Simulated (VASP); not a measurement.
# AlSn in VASP: notebook

Aim: see how the results for AlSn move with the level of theory and the settings. Levels: PBE, HSE06. Tasks: single point.

Everything below comes from runs of VASP 6.6.1. Logs are shortened: lines on timing, memory, paths and dates and some standing lists are left out, and cuts for length are marked.

### 1 The cell of the first run

Symmetry: P-6m2, No. 187, hexagonal system. Conventional cell: a = 4.198 Å, b = 4.198 Å, c = 3.307 Å, α = 90.00°, β = 90.00°, γ = 120.00°. Sn (site symmetry -6m2) has 6 Al at 2.93 Å and 2 Sn at 3.31 Å within 3.9 Å. Within 3.9 Å of Al (site symmetry -6m2) lie 6 Sn at 2.93 Å and 2 Al at 3.31 Å.

### 2 Single point, PBE

INCAR

```
PREC     = Accurate       # precision mode
ENCUT    = 500            # plane-wave cutoff, eV
EDIFF    = 1E-6           # SCF threshold, eV
ISMEAR   = 0              # smearing method
SIGMA    = 0.020999999999999998 # smearing width, eV
LREAL    = F              # projectors in reciprocal space
LASPH    = T              # aspherical terms in the spheres
NELM     = 120            # most SCF steps
ALGO     = Normal         # electronic algorithm
ISIF     = 2              # what is computed and relaxed
LWAVE    = F              # write WAVECAR
LCHARG   = F              # write CHGCAR
GGA      = PE             # functional
NBANDS   = 16             # bands
GGA_COMPAT= F
```

KPOINTS

```
regular mesh
0
Gamma
  7 7 8
```

POSCAR

```
AlSn
1.0
    4.1981056157      0.0000000000      0.0000000000
   -2.0990528078      3.6356661109      0.0000000000
    0.0000000000      0.0000000000      3.3068470000
Sn Al
1 1
Direct
    0.3333333333      0.6666666667      0.5000000000
    0.0000000000      0.0000000000      0.0000000000
```

Potentials or basis: VASP PAW PBE potentials, release 64 (Sn_d, Al).

Started as:

```console
cat potpaw_PBE.64/Sn_d/POTCAR potpaw_PBE.64/Al/POTCAR > POTCAR
mpirun -np 1 vasp_std > vasp.out
```

OUTCAR:

```text
PREC = Accurate
   ENCUT = 500
   EDIFF = 1E-6
   ISMEAR = 0
   LREAL = F
   LASPH = T
   NELM = 120
   ISIF = 2
   GGA = PE

 ion  position               nearest neighbor table
   1  0.333  0.667  0.500-   2 2.93   2 2.93   2 2.93   2 2.93   2 2.93   2 2.93
   2  0.000  0.000  0.000-   1 2.93   1 2.93   1 2.93   1 2.93   1 2.93   1 2.93

  LATTYP: Found a hexagonal cell.
 ALAT       =     4.1981056157
 C/A-ratio  =     0.7876998110

  Lattice vectors:

 A1 = (   4.1981056157,   0.0000000000,   0.0000000000)
 A2 = (  -2.0990528078,   3.6356661109,   0.0000000000)
 A3 = (   0.0000000000,   0.0000000000,   3.3068470000)

Analysis of symmetry for initial positions (statically):
=====================================================================
 Subroutine PRICEL returns:
 Original cell was already a primitive cell.

 Routine SETGRP: Setting up the symmetry group for a
 hexagonal supercell.

 Subroutine GETGRP returns: Found 12 space group operations
 (whereof 12 operations were pure point group operations)
 out of a pool of 24 trial point group operations.

The static configuration has the point symmetry D_3h.

Analysis of symmetry for dynamics (positions and initial velocities):
=====================================================================
 Subroutine PRICEL returns:
 Original cell was already a primitive cell.

 Routine SETGRP: Setting up the symmetry group for a
 hexagonal supercell.

 Subroutine GETGRP returns: Found 12 space group operations
 (whereof 12 operations were pure point group operations)
 out of a pool of 24 trial point group operations.

The dynamic configuration has the point symmetry D_3h.

 Subroutine INISYM returns: Found 12 space group operations
 (whereof 12 operations are pure point group operations),
 and found     1 'primitive' translations

----------------------------------------------------------------------------------------

                                     Primitive cell

  volume of cell :      50.4721

  direct lattice vectors                    reciprocal lattice vectors
     4.198105616  0.000000000  0.000000000     0.238202678  0.137526380  0.000000000
    -2.099052808  3.635666111  0.000000000     0.000000000  0.275052760  0.000000000
     0.000000000  0.000000000  3.306847000     0.000000000  0.000000000  0.302402863

  length of vectors
     4.198105616  4.198105616  3.306847000     0.275052760  0.275052760  0.302402863

  position of ions in fractional coordinates (direct lattice)
     0.333333333  0.666666667  0.500000000
     0.000000000  0.000000000  0.000000000

  ion indices of the primitive-cell ions
   primitive index   ion index
                 1           1
                 2           2

----------------------------------------------------------------------------------------

 KPOINTS: regular mesh

Automatic generation of k-mesh.
 Grid dimensions read from file:
 generate k-points for:    7    7    8

 Generating k-lattice:

  Cartesian coordinates                     Fractional coordinates (reciprocal lattice)
     0.034028954  0.019646626  0.000000000     0.142857143  0.000000000  0.000000000
     0.000000000  0.039293251  0.000000000     0.000000000  0.142857143  0.000000000
     0.000000000  0.000000000  0.037800358     0.000000000  0.000000000  0.125000000

  Length of vectors
     0.039293251  0.039293251  0.037800358

  Shift w.r.t. Gamma in fractional coordinates (k-lattice)
     0.000000000  0.000000000  0.000000000

 Subroutine IBZKPT returns following result:
 ===========================================

 Found     40 irreducible k-points:

 Following reciprocal coordinates:
            Coordinates               Weight
  0.000000  0.000000  0.000000      1.000000
  0.142857  0.000000  0.000000      6.000000
  0.285714  0.000000  0.000000      6.000000
  0.428571  0.000000  0.000000      6.000000
  0.142857  0.142857  0.000000      6.000000
  0.285714  0.142857  0.000000     12.000000
[... 16 lines left out ...]
  0.428571  0.142857  0.250000     12.000000
  0.285714  0.285714  0.250000     12.000000
 [... further k-points ...]
   k-points           NKPTS =     40   k-points in BZ     NKDIM =     40   number of bands    NBANDS=     16
   number of dos      NEDOS =    301   number of ions     NIONS =      2
   total plane-waves  NPLWV =  24576
   dimension x,y,z NGX =    32 NGY =   32 NGZ =   24
   dimension x,y,z NGXF=    64 NGYF=   64 NGZF=   48
   ions per type =               1   1
   NGX,Y,Z   is equivalent  to a cutoff of  12.67, 12.67, 12.07 a.u.
   NGXF,Y,Z  is equivalent  to a cutoff of  25.34, 25.34, 24.13 a.u.
 SYSTEM =  unknown system
   PREC   = accura    normal or accurate (medium, high low for compatibility)
   ISTART =      0    job   : 0-new  1-cont  2-samecut
   ICHARG =      2    charge: 1-file 2-atom 10-const
   ISPIN  =      1    spin polarized calculation?
   LNONCOLLINEAR =      F non collinear calculations
   LSORBIT =      F    spin-orbit coupling
   LASPH  =      T    aspherical Exc in radial PAW
   ENCUT  =  500.0 eV  36.75 Ry    6.06 a.u.   7.65  7.65  6.03*2*pi/ulx,y,z
   NELM   =    120;   NELMIN=  2; NELMDL= -5     # of ELM steps
   EDIFF  = 0.1E-05   stopping-criterion for ELM
   LREAL  =      F    real-space projection
   EDIFFG = 0.1E-04   stopping-criterion for IOM
   NSW    =      0    number of steps for IOM
   IBRION =     -1    ionic relax: 0-MD 1-quasi-New 2-CG
   NFREE  =      0    steps in history (QN), initial steepest desc. (CG)
   ISIF   =      2    stress and relaxation
   ISYM   =      2    0-nonsym 1-usesym 2-fastsym
   POTIM  = 0.5000    time-step for ionic-motion
   TEBEG  =    0.0;   TEEND  =   0.0 temperature during run
   PSTRESS=    0.0 pullay stress
   NELECT =      17.0000    total number of electrons
   NUPDOWN=      -1.0000    fix difference up-down
   EMIN   =  10.00;   EMAX   =-10.00  energy-range for DOS
   EFERMI =   0.00;   METHOD = LEGACY
   ISMEAR =     0;   SIGMA  =   0.02  broadening in eV -4-tet -1-fermi 0-gaus
   EFERMI_NEDOS =   21; number of points for ismear=-14 and -15
   IALGO  =     38    algorithm
   IMIX   =      4    mixing-type and parameters
     AMIX     =   0.40;   BMIX     =  1.00
     AMIX_MAG =   1.60;   BMIX_MAG =  1.00
  volume/ion in A,a.u.               =      25.24       170.30
  Fermi-wavevector in a.u.,A,eV,Ry     =   1.139044  2.152482 17.652500  1.297422
  Thomas-Fermi vector in A             =   2.275748
   LORBIT       =      0    0 simple, 1 ext, 2 COOP (PROOUT), +10 PAW based schemes
   GGA     = PE    functional components
   LHFCALC =     F    Hartree Fock is set to
   AEXX    =    0.0000 exact exchange contribution
   IVDW    =     0    specifies the selected vdW correction
   LEPSILON=     F    determine dielectric tensor
   LRPA    =     F    only Hartree local field effects (RPA)
 non-spin polarized calculation
 Gauss-broadening in eV      SIGMA  =   0.02
  energy-cutoff  :      500.00
  volume of cell :       50.47
 maximum number of plane-waves:      1308
 NGX is ok and might be reduce to    32
   NGX = 15   NGY = 15   NGZ = 13

 number of electron      16.9999993 magnetization

 Free energy of the ion-electron system (eV)
  ---------------------------------------------------
  ext. energy  EPLUGINS =         0.00000000
  ---------------------------------------------------
  free energy    TOTEN  =        -7.20121414 eV

  energy without entropy =       -7.20111783  energy(sigma->0) =       -7.20116599

 E-fermi :   6.4276     XC(G=0):  -9.5626

 val. band max:        6.3552126789   @ k =   0.2857   0.2857   0.2500
 cond. band min:       6.4376214556   @ k =   0.0000   0.0000   0.1250
 fundamental gap:      0.0824087767
 Fermi energy:         6.4276059226

 k-point     1 :       0.0000    0.0000    0.0000
  band No.  band energies     occupation
      1     -14.9282      2.00000
      2     -14.8266      2.00000
      3     -14.8266      2.00000
      4     -14.8046      2.00000
      5     -14.8046      2.00000
      6      -4.0209      2.00000
[... 8 lines left out ...]
     15      17.9996      0.00000
     16      19.2261      0.00000

 k-point     2 :       0.1429    0.0000    0.0000
  band No.  band energies     occupation
      1     -14.9266      2.00000
      2     -14.8270      2.00000
      3     -14.8229      2.00000
      4     -14.8058      2.00000
      5     -14.8049      2.00000
      6      -3.8099      2.00000
[... 8 lines left out ...]
     15      16.5357      0.00000
     16      18.8246      0.00000

 k-point     3 :       0.2857    0.0000    0.0000
  band No.  band energies     occupation
      1     -14.9232      2.00000
      2     -14.8280      2.00000
      3     -14.8145      2.00000
      4     -14.8084      2.00000
      5     -14.8056      2.00000
      6      -3.2023      2.00000
[... 8 lines left out ...]
     15      16.0827      0.00000
     16      17.8656      0.00000

 k-point     4 :       0.4286    0.0000    0.0000
  band No.  band energies     occupation
      1     -14.9207      2.00000
      2     -14.8286      2.00000
      3     -14.8106      2.00000
      4     -14.8078      2.00000
      5     -14.8062      2.00000
      6      -2.3856      2.00000
[... 8 lines left out ...]
     15      15.8085      0.00000
     16      17.4907      0.00000
[... 324 lines left out ...]
 k-point    22 :       0.2857    0.1429    0.2500
  band No.  band energies     occupation
      1     -14.8450      2.00000
      2     -14.8398      2.00000
      3     -14.8333      2.00000
      4     -14.8205      2.00000
      5     -14.8076      2.00000
      6      -1.7812      2.00000
[... 8 lines left out ...]
     15      16.8553      0.00000
     16      18.2756      0.00000

 k-point    23 :       0.4286    0.1429    0.2500
  band No.  band energies     occupation
      1     -14.8464      2.00000
      2     -14.8404      2.00000
      3     -14.8328      2.00000
      4     -14.8185      2.00000
      5     -14.8055      2.00000
      6      -1.2060      2.00000
[... 8 lines left out ...]
     15      16.9100      0.00000
     16      19.1102      0.00000

 k-point    24 :       0.2857    0.2857    0.2500
  band No.  band energies     occupation
      1     -14.8453      2.00000
      2     -14.8421      2.00000
      3     -14.8297      2.00000
      4     -14.8172      2.00000
      5     -14.8087      2.00000
      6      -1.0956      2.00000
[... 8 lines left out ...]
     15      18.6250      0.00000
     16      18.6793      0.00000

 [... further k-points ...]

------------------------ aborting loop because EDIFF is reached ----------------------------------------

  FORCE on cell =-STRESS in cart. coord.  units (eV):
  Direction    XX          YY          ZZ          XY          YZ          ZX
  --------------------------------------------------------------------------------------
  -------------------------------------------------------------------------------------
  Total       -0.0139801     -0.0139801      0.2407615     -0.0000000      0.0000000      0.0000000
  in kB       -0.4437815     -0.4437815      7.6426888     -0.0000000      0.0000000      0.0000000
  external PRESSURE =       2.2517086 kB  Pullay stress =       0.0000000 kB

 VOLUME and BASIS-vectors are now :
 -----------------------------------------------------------------------------
  energy-cutoff  :      500.00
  volume of cell :       50.47
      direct lattice vectors                 reciprocal lattice vectors
     4.198105616  0.000000000  0.000000000     0.238202678  0.137526380  0.000000000
    -2.099052808  3.635666111  0.000000000     0.000000000  0.275052760  0.000000000
     0.000000000  0.000000000  3.306847000     0.000000000  0.000000000  0.302402863

 POSITION                                       TOTAL-FORCE (eV/Angst)
 -----------------------------------------------------------------------------------
     -0.00000      2.42378      1.65342         0.000000      0.000000      0.000000
      0.00000      0.00000      0.00000         0.000000     -0.000000      0.000000
 -----------------------------------------------------------------------------------
    total drift:                                0.000000     -0.000000     -0.000000

  FREE ENERGIE OF THE ION-ELECTRON SYSTEM (eV)
  ---------------------------------------------------
  free  energy   TOTEN  =        -7.2012141387 eV

  energy  without entropy=       -7.2011178350  energy(sigma->0) =       -7.20116599
```

Run time: 20 s. Hardware: 1 thread of Intel Xeon 8481C, shared host; peak memory 0.17 GiB.

Results:

```yaml
Free_energy: -7.2012 eV
Pressure: 0.2 GPa
Band_gap_on_the_k_mesh: zero (an odd number of electrons rules out a gap without spin polarisation)
```

Caveat: spin-orbit coupling is left out, which moves the levels of the heavy elements.

### 3 Single point, PBE

INCAR: that of step 2 with these lines changed.

```diff
@@ -3,4 +3,4 @@
 EDIFF    = 1E-6           # SCF threshold, eV
-ISMEAR   = 0              # smearing method
-SIGMA    = 0.020999999999999998 # smearing width, eV
+ISMEAR   = -1             # smearing method
+SIGMA    = 0.05           # smearing width, eV
 LREAL    = F              # projectors in reciprocal space
```

KPOINTS

```
regular mesh
0
Gamma
  6 6 7
```

POSCAR

```
AlSn
1.0
    4.1981056157      0.0419810562      0.0000000000
   -2.0626961467      3.6146755828      0.0000000000
    0.0000000000      0.0000000000      3.3068470000
Sn Al
1 1
Direct
    0.3333333333      0.6666666667      0.5000000000
    0.0000000000      0.0000000000      0.0000000000
```

Potentials or basis: VASP PAW PBE potentials, release 64 (Sn_d, Al).

Started as:

```console
cat potpaw_PBE.64/Sn_d/POTCAR potpaw_PBE.64/Al/POTCAR > POTCAR
mpirun -np 1 vasp_std > vasp.out
```

Run time: 34 s. Hardware: 1 thread of Intel Xeon 8481C, shared host; peak memory 0.19 GiB.

Results (log left out):

```
Free energy            : -7.2258 eV
Pressure               : -0.3 GPa
Largest force          : 0.084 eV/Å
Band gap on the k mesh : zero (an odd number of electrons rules out a gap without spin polarisation)
```

Forces on the atoms (eV/Å):
```
Sn   0.084 -0.002  0.000
Al  -0.084  0.002  0.000
```

Stress tensor (GPa, compression positive):
```
 1.25 -0.75  0.00
-0.75  1.25  0.00
 0.00  0.00 -3.27
```

Levels at points of the mesh, in eV from the Fermi level:
```tsv
k point	band 5	band 6	band 7	band 8	band 9	band 10	band 11	band 12
(0.00, 0.00, 0.00)	-21.28	-10.49	-0.31	-0.20	0.64	2.56	2.99	3.21
(0.50, 0.00, 0.00)	-21.27	-8.72	-6.36	-1.76	0.69	4.32	6.48	7.05
(0.00, 0.50, 0.00)	-21.27	-8.66	-6.37	-1.87	0.56	4.39	6.45	7.10
(0.50, 0.50, 0.00)	-21.27	-8.60	-6.37	-1.97	0.43	4.45	6.41	7.16
```

Caveat: spin-orbit coupling is left out, which moves the levels of the heavy elements.

### 4 Single point, HSE06

POSCAR

```
AlSn
1.0
    4.1981056200      0.0000000000      0.0000000000
   -2.0990528100      3.6356661147      0.0000000000
    0.0000000000      0.0000000000      3.3068470000
Sn Al
1 1
Direct
    0.0000000000      0.0000000000      0.5000000000
    0.6666666667      0.3333333333      0.0000000000
```

INCAR.step1

```
PREC = Accurate
ENCUT = 400
EDIFF = 1E-5
ISMEAR = 0
SIGMA = 0.05
LREAL = False
LASPH = True
NELM = 120
ALGO = Normal
ISIF = 2
LWAVE = True
LCHARG = False
GGA = PE
NBANDS = 16
GGA_COMPAT = False
```

INCAR.step2

```
PREC = Accurate
ENCUT = 400
EDIFF = 1E-6
ISMEAR = 0
SIGMA = 0.05
LREAL = False
LASPH = True
NELM = 120
ALGO = Normal
ISIF = 2
LWAVE = False
LCHARG = False
GGA = PE
LHFCALC = True
HFSCREEN = 0.2079
PRECFOCK = Normal
ISTART = 1
NBANDS = 16
GGA_COMPAT = False
```

KPOINTS

```
Automatic mesh
0
Gamma
  4 4 4
```

Started as:

```console
cat potpaw_PBE.64/Sn_d/POTCAR potpaw_PBE.64/Al/POTCAR > POTCAR
cp INCAR.step1 INCAR
mpirun -np 1 vasp_std > vasp.out
cp INCAR.step2 INCAR
mpirun -np 1 vasp_std > vasp.out
```

Wall time 6.2 min (1 thread of Intel Xeon (Emerald Rapids), shared host); peak memory 0.25 GiB.

It converged, with:

* Free energy: -7.9593 eV
* Pressure: 0.6 GPa
* Band gap on the k mesh: zero (an odd number of electrons rules out a gap without spin polarisation)

Stress tensor (GPa, compression positive):
```
-3.52  0.00  0.00
 0.00 -3.52  0.00
 0.00  0.00  8.80
```

Levels at points of the mesh, in eV from the Fermi level:
```csv
k point,band 4,band 5,band 6,band 7,band 8,band 9,band 10,band 11,band 12,band 13
"(0.00, 0.00, 0.00)",-23.06,-23.06,-11.44,0.09,0.09,1.43,3.26,3.86,3.86,6.01
"(0.50, 0.00, 0.00)",-23.06,-23.06,-9.32,-6.87,-1.80,1.17,5.28,7.52,8.16,9.06
"(0.00, 0.00, 0.50)",-23.09,-23.00,-8.01,-6.79,3.42,3.42,4.42,4.42,4.71,5.16
"(0.50, 0.00, 0.50)",-23.07,-22.99,-6.01,-4.47,-3.24,-2.28,1.73,3.03,4.54,4.79
```

Caveat: the k points lie up to 0.48 Å⁻¹ apart, too coarse for converged energies and pressures of a metal; the PAW data sets were made with another functional, which shifts forces and pressure a little; spin-orbit coupling is left out, which moves the levels of the heavy elements.

### 5 The runs side by side

| level | cell | k mesh | cutoff (eV) | smearing | grid for exact exchange (PRECFOCK) | share of exact exchange | screening parameter | gap on the mesh (eV) | pressure (GPa) |
| --- | --- | --- | --- | --- | --- | --- | --- | --- | --- |
| PBE | a = 4.198, b = 4.198, c = 3.307 Å, angles 90.0, 90.0, 120.0°, 2 atoms | 7 × 7 × 8 | 500 | gaussian 0.021 eV | - | - | - | none | 0.2 |
| PBE | a = 4.198, b = 4.162, c = 3.307 Å, angles 90.0, 90.0, 119.1°, 2 atoms | 6 × 6 × 7 | 500 | fermi-dirac 0.05 eV | - | - | - | none | -0.3 |
| HSE06 | a = 4.198, b = 4.198, c = 3.307 Å, angles 90.0, 90.0, 120.0°, 2 atoms | 4 × 4 × 4 | 400 | gaussian 0.05 eV | Normal | 0.25 | 0.2079 1/Å | none | 0.6 |

Alike in all rows: task single point; potentials or basis VASP PAW PBE potentials, release 64 (Sn_d, Al); no spin polarisation.

Caveats: some runs use coarse meshes; spin-orbit coupling is left out, which moves the levels of the heavy elements; the PAW data sets were made with another functional, which shifts forces and pressure a little (at least some runs).

Total energies depend on the potentials used, so only differences within one code and one set of settings carry meaning.

The gap in the log of VASP goes by the Fermi energy; the results here count the filled bands.